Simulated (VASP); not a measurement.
# K8Mg8NF24 (a cell with a defect) in VASP: relaxation of the atoms with PBEsol

Aim: the relaxation of the atoms of K8Mg8NF24 (a cell with a defect) with PBEsol.

Everything below comes from runs of VASP 6.6.1. Logs are shortened: lines on timing, memory, paths and dates and some standing lists are left out, and cuts for length are marked.

### 1 The cell of the first run

The cell holds a defect, 41 atoms: a = 7.983 Å, b = 7.983 Å, c = 7.983 Å, α = 90.00°, β = 90.00°, γ = 90.00°.

### 2 Relaxation of the atoms, PBEsol

INCAR

```
SYSTEM = K8Mg8NF24
PREC = Accurate
ENCUT = 520
EDIFF = 1E-7
ISMEAR = -1
SIGMA = 0.05
LREAL = Auto
LASPH = .True.
NELM = 120
ALGO = Normal
ISIF = 2
LWAVE = .False.
LCHARG = .False.
GGA = PS
IBRION = 2
NSW = 100
EDIFFG = -0.03
NELECT = 262.0
ISYM = -1
GGA_COMPAT = .False.
NELMIN = 4
```

KPOINTS

```
explicit points
1
Reciprocal
  0.25000000   0.25000000   0.25000000 1
```

POSCAR

```
K8Mg8NF24
1.0
    7.9825440000      0.0000000000      0.0000000000
    0.0000000000      7.9825440000      0.0000000000
    0.0000000000      0.0000000000      7.9825440000
K Mg F N
8 8 24 1
Direct
    0.9980720000      0.0035020000      0.0010470000
    0.0012940000      0.9940470000      0.5020810000
    0.0004500000      0.5046320000      0.9998870000
    0.0039250000      0.5022080000      0.5000070000
    0.5004790000      0.9990950000      0.9997470000
    0.4964150000      0.0020820000      0.5001840000
    0.4956960000      0.5022470000      0.9997810000
    0.4998680000      0.4980160000      0.4983580000
    0.2531070000      0.2471260000      0.2535780000
    0.2495530000      0.2505420000      0.7507280000
    0.2461370000      0.7457060000      0.2484330000
    0.2508780000      0.7478930000      0.7528120000
    0.7463270000      0.2480570000      0.2535970000
    0.7498310000      0.2484720000      0.7488630000
    0.7491370000      0.7490300000      0.2495970000
    0.7519010000      0.7484620000      0.7483630000
    0.2475440000      0.2478910000      0.9994520000
    0.2473650000      0.2531700000      0.4970180000
    0.2477260000      0.7491490000      0.0025950000
    0.2508030000      0.7459100000      0.4989450000
    0.7491140000      0.2509130000      0.9980910000
    0.7489570000      0.2472020000      0.4981160000
    0.7488820000      0.7494190000      0.9959730000
    0.7536000000      0.7536230000      0.5071910000
    0.0010430000      0.2487900000      0.2506880000
    0.0015340000      0.2517760000      0.7490880000
    0.0001590000      0.7482100000      0.2470000000
    0.9962450000      0.7531970000      0.7528550000
    0.5033010000      0.2502270000      0.2522860000
    0.4984200000      0.2474420000      0.7490260000
    0.4993420000      0.7480910000      0.2497790000
    0.5025600000      0.7475660000      0.7498360000
    0.2549410000      0.9978270000      0.2460820000
    0.2519260000      0.0008590000      0.7480460000
    0.2491240000      0.5017150000      0.2523880000
    0.2525930000      0.4989020000      0.7430330000
    0.7501980000      0.0049390000      0.2472040000
    0.7463460000      0.9985910000      0.7485690000
    0.7444650000      0.5013800000      0.2496850000
    0.7470450000      0.4991270000      0.7492130000
    0.2538860000      0.4978700000      0.4979740000
```

Potentials or basis: VASP PAW PBE potentials, release 64 (K_sv, Mg, F, N).

Run with:

```console
> cat potpaw_PBE.64/K_sv/POTCAR potpaw_PBE.64/Mg/POTCAR potpaw_PBE.64/F/POTCAR potpaw_PBE.64/N/POTCAR > POTCAR
> mpirun -np 1 vasp_std > vasp.out
```

OUTCAR:

```text
SYSTEM = K8Mg8NF24
   PREC = Accurate
   ENCUT = 520
   EDIFF = 1E-7
   ISMEAR = -1
   LREAL = Auto
   LASPH = .True.
   NELM = 120
   ISIF = 2
   GGA = PS
   IBRION = 2
   NSW = 100
   EDIFFG = -0.03
   NELECT = 262.0
   ISYM = -1
   NELMIN = 4

 ion  position               nearest neighbor table
   1  0.998  0.004  0.001-  17 2.79  37 2.79  25 2.79  21 2.80  28 2.81  26 2.82  27 2.83  33 2.83
                            23 2.84  19 2.85  38 2.85  14 3.44  10 3.45  13 3.45   9 3.46  15 3.47
   2  0.001  0.994  0.502-  24 2.76  28 2.78  34 2.80  20 2.81  27 2.83  38 2.83  26 2.85  18 2.85
                            22 2.85  25 2.86  37 2.86  16 3.42  12 3.44  11 3.44  15 3.46  14 3.47
   3  0.000  0.505  1.000-  27 2.77  19 2.78  28 2.80  23 2.80  35 2.83  26 2.84  17 2.84  40 2.85
                            21 2.85  39 2.86  11 3.39  12 3.41  16 3.43  15 3.44  10 3.47  14 3.49
   4  0.004  0.502  0.500-  41 2.00  20 2.77  36 2.78  18 2.78  35 2.78  27 2.82  26 2.82  24 2.83
                            25 2.84  28 2.84  40 2.86  11 3.40  12 3.44  16 3.44  10 3.45   9 3.46
   5  0.500  0.999  1.000-  33 2.78  38 2.81  37 2.81  23 2.81  30 2.82  34 2.82  21 2.82  31 2.83
                            32 2.83  17 2.83  19 2.84  29 2.84  12 3.45  15 3.45  13 3.45   9 3.45
   6  0.496  0.002  0.500-  34 2.78  30 2.79  33 2.80  29 2.80  22 2.81  38 2.81  18 2.82  20 2.83
                            32 2.85  31 2.85  24 2.86   9 3.39  13 3.42  10 3.44  14 3.45  12 3.47
   7  0.496  0.502  1.000-  19 2.79  32 2.80  31 2.80  39 2.81  35 2.82  36 2.82  23 2.82  40 2.83
                            17 2.84  29 2.85  21 2.85  30 2.85  12 3.40  11 3.42  10 3.44  15 3.46
   8  0.500  0.498  0.498-  41 1.96  36 2.78  39 2.78  29 2.79  35 2.80  20 2.81  18 2.81  40 2.81
                            31 2.81  22 2.82  32 2.83  30 2.83  13 3.42   9 3.42  15 3.45  14 3.46
   9  0.253  0.247  0.254-  18 1.94  33 1.99  29 2.00  25 2.01  17 2.03  35 2.03   6 3.39   8 3.42
[... 24 lines left out ...]
  26  0.002  0.252  0.749-  10 1.98  14 2.01   4 2.82   1 2.82   3 2.84   2 2.85
  27  0.000  0.748  0.247-  11 1.96  15 2.00   3 2.77   4 2.82   2 2.83   1 2.83
  28  0.996  0.753  0.753-  16 1.95  12 2.03   2 2.78   3 2.80   1 2.81   4 2.84
  29  0.503  0.250  0.252-  13 1.94   9 2.00   8 2.79   6 2.80   5 2.84   7 2.85
  30  0.498  0.247  0.749-  10 1.99  14 2.01   6 2.79   5 2.82   8 2.83   7 2.85
  31  0.499  0.748  0.250-  15 1.99  11 2.02   7 2.80   8 2.81   5 2.83   6 2.85
  32  0.503  0.748  0.750-  16 1.99  12 2.01   7 2.80   8 2.83   5 2.83   6 2.85
  33  0.255  0.998  0.246-   9 1.99  11 2.01   5 2.78   6 2.80   1 2.83
  34  0.252  0.001  0.748-  10 1.99  12 2.02   6 2.78   2 2.80   5 2.82
  35  0.249  0.502  0.252-  11 1.95   9 2.03   4 2.78   8 2.80   7 2.82   3 2.83
  36  0.253  0.499  0.743-  10 1.98  12 1.99   4 2.78   8 2.78   7 2.82
  37  0.750  0.005  0.247-  13 1.94  15 2.04   1 2.79   5 2.81   2 2.86
  38  0.746  0.999  0.749-  14 1.99  16 2.00   5 2.81   6 2.81   2 2.83   1 2.85
  39  0.744  0.501  0.250-  15 1.98  13 2.02   8 2.78   7 2.81   3 2.86
  40  0.747  0.499  0.749-  16 1.99  14 2.00   8 2.81   7 2.83   3 2.85   4 2.86
  41  0.254  0.498  0.498-   8 1.96   4 2.00

IMPORTANT INFORMATION: All symmetrisations will be switched off!
NOSYMM: (Re-)initialisation of all symmetry stuff for point group C_1.

----------------------------------------------------------------------------------------

                                     Primitive cell

  volume of cell :     508.6558

  direct lattice vectors                    reciprocal lattice vectors
     7.982544000  0.000000000  0.000000000     0.125273346  0.000000000  0.000000000
     0.000000000  7.982544000  0.000000000     0.000000000  0.125273346  0.000000000
     0.000000000  0.000000000  7.982544000     0.000000000  0.000000000  0.125273346

  length of vectors
     7.982544000  7.982544000  7.982544000     0.125273346  0.125273346  0.125273346

  position of ions in fractional coordinates (direct lattice)
     0.998072000  0.003502000  0.001047000
     0.001294000  0.994047000  0.502081000
     0.000450000  0.504632000  0.999887000
     0.003925000  0.502208000  0.500007000
     0.500479000  0.999095000  0.999747000
     0.496415000  0.002082000  0.500184000
[... 33 lines left out ...]
     0.747045000  0.499127000  0.749213000
     0.253886000  0.497870000  0.497974000

  ion indices of the primitive-cell ions
   primitive index   ion index
                 1           1
                 2           2
                 3           3
                 4           4
                 5           5
                 6           6
[... 33 lines left out ...]
                40          40
                41          41

----------------------------------------------------------------------------------------

 KPOINTS: explicit points

Read explicit list of k-points.

 Found      1 k-points:

 Following reciprocal coordinates:
            Coordinates               Weight
  0.250000  0.250000  0.250000      1.000000
   k-points           NKPTS =      1   k-points in BZ     NKDIM =      1   number of bands    NBANDS=    157
   number of dos      NEDOS =    301   number of ions     NIONS =     41
   total plane-waves  NPLWV = 216000
   dimension x,y,z NGX =    60 NGY =   60 NGZ =   60
   dimension x,y,z NGXF=   120 NGYF=  120 NGZF=  120
   ions per type =               8   8  24   1
   NGX,Y,Z   is equivalent  to a cutoff of  12.50, 12.50, 12.50 a.u.
   NGXF,Y,Z  is equivalent  to a cutoff of  24.99, 24.99, 24.99 a.u.
 SYSTEM =  K8Mg8NF24
   PREC   = accura    normal or accurate (medium, high low for compatibility)
   ISTART =      0    job   : 0-new  1-cont  2-samecut
   ICHARG =      2    charge: 1-file 2-atom 10-const
   ISPIN  =      1    spin polarized calculation?
   LNONCOLLINEAR =      F non collinear calculations
   LSORBIT =      F    spin-orbit coupling
   LASPH  =      T    aspherical Exc in radial PAW
   ENCUT  =  520.0 eV  38.22 Ry    6.18 a.u.  14.84 14.84 14.84*2*pi/ulx,y,z
   NELM   =    120;   NELMIN=  4; NELMDL= -5     # of ELM steps
   EDIFF  = 0.1E-06   stopping-criterion for ELM
   LREAL  =      T    real-space projection
   EDIFFG = -.3E-01   stopping-criterion for IOM
   NSW    =    100    number of steps for IOM
   IBRION =      2    ionic relax: 0-MD 1-quasi-New 2-CG
   NFREE  =      1    steps in history (QN), initial steepest desc. (CG)
   ISIF   =      2    stress and relaxation
   ISYM   =     -1    0-nonsym 1-usesym 2-fastsym
   POTIM  = 0.5000    time-step for ionic-motion
   TEBEG  =    0.0;   TEEND  =   0.0 temperature during run
   PSTRESS=    0.0 pullay stress
   NELECT =     262.0000    total number of electrons
   NUPDOWN=      -1.0000    fix difference up-down
   EMIN   =  10.00;   EMAX   =-10.00  energy-range for DOS
   EFERMI =   0.00;   METHOD = LEGACY
   ISMEAR =    -1;   SIGMA  =   0.05  broadening in eV -4-tet -1-fermi 0-gaus
   EFERMI_NEDOS =   21; number of points for ismear=-14 and -15
   IALGO  =     38    algorithm
   IMIX   =      4    mixing-type and parameters
     AMIX     =   0.40;   BMIX     =  1.00
     AMIX_MAG =   1.60;   BMIX_MAG =  1.00
  volume/ion in A,a.u.               =      12.41        83.72
  Fermi-wavevector in a.u.,A,eV,Ry     =   1.312302  2.479892 23.431106  1.722138
  Thomas-Fermi vector in A             =   2.442704
   LORBIT       =      0    0 simple, 1 ext, 2 COOP (PROOUT), +10 PAW based schemes
   GGA     = PS    functional components
   LHFCALC =     F    Hartree Fock is set to
   AEXX    =    0.0000 exact exchange contribution
   IVDW    =     0    specifies the selected vdW correction
   LEPSILON=     F    determine dielectric tensor
   LRPA    =     F    only Hartree local field effects (RPA)
 conjugate gradient relaxation of ions
 non-spin polarized calculation
  energy-cutoff  :      520.00
  volume of cell :      508.66
 maximum number of plane-waves:     13679
 NGX is ok and might be reduce to    60

--------------------------------------- Ionic step        1  -------------------------------------------

 number of electron     261.9999943 magnetization

 Free energy of the ion-electron system (eV)
  ---------------------------------------------------
  ext. energy  EPLUGINS =         0.00000000
  ---------------------------------------------------
  free energy    TOTEN  =      -193.88574255 eV

  energy without entropy =     -193.74292317  energy(sigma->0) =     -193.81433286

------------------------ aborting loop because EDIFF is reached ----------------------------------------

  FORCE on cell =-STRESS in cart. coord.  units (eV):
  Direction    XX          YY          ZZ          XY          YZ          ZX
  --------------------------------------------------------------------------------------
  -------------------------------------------------------------------------------------
  Total       32.0794215     18.8580713     18.8498761     -0.2525299     -0.4273563     -0.1270556
  in kB      101.0446090     59.3996508     59.3738374     -0.7954254     -1.3460983     -0.4002029
  external PRESSURE =      73.2726991 kB  Pullay stress =       0.0000000 kB
[... 206 lines left out ...]
  FREE ENERGIE OF THE ION-ELECTRON SYSTEM (eV)
  ---------------------------------------------------
  free  energy   TOTEN  =      -198.5028255589 eV

  energy  without entropy=     -198.3641057827  energy(sigma->0) =     -198.43346567

[... ionic steps 4 to 80 ...]

--------------------------------------- Ionic step       81  -------------------------------------------

 number of electron     261.9999888 magnetization

------------------------ aborting loop because EDIFF is reached ----------------------------------------
[... 145 lines left out ...]
--------------------------------------- Ionic step       83  -------------------------------------------

 number of electron     261.9999906 magnetization

 Free energy of the ion-electron system (eV)
  ---------------------------------------------------
  ext. energy  EPLUGINS =         0.00000000
  ---------------------------------------------------
  free energy    TOTEN  =      -201.58313567 eV

  energy without entropy =     -201.58313567  energy(sigma->0) =     -201.58313567

 E-fermi :   4.0830     XC(G=0): -10.0760

 val. band max:        2.7994750994   @ k =   0.2500   0.2500   0.2500
 cond. band min:       5.6144435296   @ k =   0.2500   0.2500   0.2500
 fundamental gap:      2.8149684301
 Fermi energy:         4.0829534424

 k-point     1 :       0.2500    0.2500    0.2500
  band No.  band energies     occupation
      1     -27.1270      2.00000
      2     -27.1040      2.00000
      3     -27.0590      2.00000
      4     -27.0088      2.00000
      5     -26.9941      2.00000
      6     -26.9860      2.00000
[... 135 lines left out ...]
    142       9.0569      0.00000
    143       9.1627      0.00000
 [bands above 143 left out]

------------------------ aborting loop because EDIFF is reached ----------------------------------------

  FORCE on cell =-STRESS in cart. coord.  units (eV):
  Direction    XX          YY          ZZ          XY          YZ          ZX
  --------------------------------------------------------------------------------------
  -------------------------------------------------------------------------------------
  Total       13.6770878     14.5999615      9.3917474     -0.1783871     -0.1886886     -0.5152221
  in kB       43.0804522     45.9873442     29.5823738     -0.5618885     -0.5943364     -1.6228602
  external PRESSURE =      39.5500568 kB  Pullay stress =       0.0000000 kB
[... 56 lines left out ...]
  FREE ENERGIE OF THE ION-ELECTRON SYSTEM (eV)
  ---------------------------------------------------
  free  energy   TOTEN  =      -201.5831356652 eV

  energy  without entropy=     -201.5831356651  energy(sigma->0) =     -201.58313567

 reached required accuracy - stopping structural energy minimisation
```

Wall time 79 min (1 thread of Intel Xeon 6975P-C (Granite Rapids), shared host); peak memory 0.59 GiB.

Results:

* Free energy: -201.5831 eV
* Energy gained by relaxing: 187.7 meV/atom
* Ionic steps: 83
* Largest force after relaxing: 0.028 eV/Å

Forces in eV/Å, atoms in the order of the input:
```
K   -0.012  0.009 -0.002
K    0.003 -0.010  0.004
K    0.010 -0.004 -0.001
K    0.005 -0.002  0.001
K    0.014  0.003  0.001
K    0.001 -0.002  0.001
K    0.009 -0.017  0.005
K    0.005  0.004 -0.001
Mg   0.001  0.000  0.014
Mg  -0.005  0.010 -0.014
Mg  -0.004  0.001 -0.005
Mg   0.005  0.014 -0.024
Mg  -0.003  0.006 -0.008
Mg   0.003 -0.010 -0.001
Mg   0.003 -0.010  0.004
Mg  -0.002 -0.003  0.000
F   -0.008  0.008 -0.006
F   -0.007  0.014 -0.006
F   -0.008  0.015  0.014
F    0.002 -0.014  0.012
F    0.005 -0.013  0.015
F   -0.006 -0.014  0.001
F   -0.003  0.000  0.003
F   -0.001  0.001 -0.002
F    0.001 -0.003  0.006
F   -0.001  0.009  0.005
F    0.007  0.001  0.001
F    0.003  0.001 -0.002
F   -0.002  0.008 -0.005
F    0.000  0.006 -0.001
F   -0.007 -0.007 -0.003
F   -0.010  0.001  0.001
F    0.004  0.003  0.002
F    0.002 -0.009  0.000
F    0.001  0.016 -0.021
F    0.001  0.009  0.004
F   -0.002 -0.008  0.001
F   -0.004  0.001 -0.003
F    0.007 -0.012 -0.003
F   -0.002 -0.003  0.004
N   -0.005  0.002  0.009
```

The path:
| step | energy change (eV) | largest force (eV/Å) | pressure (GPa) |
| --- | --- | --- | --- |
| 1 | 0.0000 | 6.6469 | 7.33 |
| 4 | -4.7609 | 1.6293 | 4.11 |
| 7 | -5.5233 | 0.3019 | 3.81 |
| 10 | -5.5924 | 0.0979 | 3.74 |
| 13 | -5.6020 | 0.0403 | 3.70 |
| 16 | -5.6035 | 0.0577 | 3.68 |
| 19 | -5.6121 | 0.2013 | 3.70 |
| 22 | -4.2667 | 7.5021 | 5.63 |
| 25 | -5.6658 | 1.3972 | 3.90 |
| 28 | -5.6662 | 1.4057 | 3.90 |
| 31 | -5.6677 | 1.4774 | 3.94 |
| 34 | -5.6751 | 1.4947 | 3.94 |
| 37 | -5.7364 | 1.6134 | 3.95 |
| 40 | -5.9321 | 1.9088 | 4.18 |
| 43 | -6.2112 | 1.8460 | 4.35 |
| 46 | -6.5399 | 0.9340 | 3.96 |
| 49 | -6.6621 | 1.8625 | 4.00 |
| 52 | -7.0573 | 0.9798 | 4.00 |
| 55 | -7.2092 | 0.2892 | 3.97 |
| 58 | -7.3708 | 0.6031 | 4.02 |
| 61 | -7.5171 | 0.2995 | 4.14 |
| 64 | -7.6161 | 0.4557 | 4.10 |
| 67 | -7.6712 | 0.1519 | 3.99 |
| 70 | -7.6833 | 0.1331 | 3.94 |
| 73 | -7.6904 | 0.0766 | 3.94 |
| 76 | -7.6928 | 0.0912 | 3.96 |
| 79 | -7.6952 | 0.0388 | 3.95 |
| 82 | -7.6966 | 0.0442 | 3.95 |
| 83 | -7.6974 | 0.0281 | 3.96 |

Final structure:
```yaml
crystal:
  lattice:
    - [7.98254, 0.00000, 0.00000]
    - [0.00000, 7.98254, 0.00000]
    - [0.00000, 0.00000, 7.98254]
  atoms:
    - { symbol: K, position: [0.99658, 0.99871, 0.01127] }
    - { symbol: K, position: [0.00567, 0.00068, 0.51010] }
    - { symbol: K, position: [0.97153, 0.50256, 0.01351] }
    - { symbol: K, position: [0.00754, 0.49920, 0.50364] }
    - { symbol: K, position: [0.50045, 0.99907, 0.01180] }
    - { symbol: K, position: [0.49418, 0.00018, 0.50964] }
    - { symbol: K, position: [0.53733, 0.50304, 0.00835] }
    - { symbol: K, position: [0.49006, 0.49872, 0.50230] }
    - { symbol: Mg, position: [0.24876, 0.24685, 0.25885] }
    - { symbol: Mg, position: [0.25001, 0.24738, 0.76584] }
    - { symbol: Mg, position: [0.24871, 0.75233, 0.25987] }
    - { symbol: Mg, position: [0.24985, 0.74957, 0.76487] }
    - { symbol: Mg, position: [0.74921, 0.24646, 0.26234] }
    - { symbol: Mg, position: [0.75027, 0.24963, 0.75752] }
    - { symbol: Mg, position: [0.74916, 0.75526, 0.26300] }
    - { symbol: Mg, position: [0.75035, 0.75153, 0.75685] }
    - { symbol: F, position: [0.24767, 0.19746, 0.00750] }
    - { symbol: F, position: [0.25059, 0.24520, 0.51727] }
    - { symbol: F, position: [0.24780, 0.79308, 0.00749] }
    - { symbol: F, position: [0.24997, 0.75168, 0.51653] }
    - { symbol: F, position: [0.75093, 0.24996, 0.00860] }
    - { symbol: F, position: [0.74885, 0.25129, 0.51090] }
    - { symbol: F, position: [0.75127, 0.75306, 0.00865] }
    - { symbol: F, position: [0.74859, 0.75087, 0.51095] }
    - { symbol: F, position: [0.99262, 0.23081, 0.25914] }
    - { symbol: F, position: [0.99807, 0.24974, 0.76193] }
    - { symbol: F, position: [0.99238, 0.76993, 0.26001] }
    - { symbol: F, position: [0.99794, 0.74924, 0.76165] }
    - { symbol: F, position: [0.50503, 0.23777, 0.25694] }
    - { symbol: F, position: [0.50211, 0.25165, 0.76410] }
    - { symbol: F, position: [0.50527, 0.76284, 0.25715] }
    - { symbol: F, position: [0.50227, 0.74743, 0.76331] }
    - { symbol: F, position: [0.25182, 0.99929, 0.28057] }
    - { symbol: F, position: [0.25132, 0.99833, 0.74322] }
    - { symbol: F, position: [0.25632, 0.49281, 0.07099] }
    - { symbol: F, position: [0.24907, 0.49867, 0.75363] }
    - { symbol: F, position: [0.74543, 0.00086, 0.26199] }
    - { symbol: F, position: [0.74933, 0.00042, 0.75803] }
    - { symbol: F, position: [0.75084, 0.50104, 0.26280] }
    - { symbol: F, position: [0.75219, 0.50059, 0.75655] }
    - { symbol: N, position: [0.24286, 0.49972, 0.26753] }
```

Caveat: the cell carries a net charge on a neutralising background, which shifts energy and pressure; the cell is charged against a uniform background, so pressure and absolute levels hang on convention; the PAW data sets were made with another functional, which shifts forces and pressure a little.
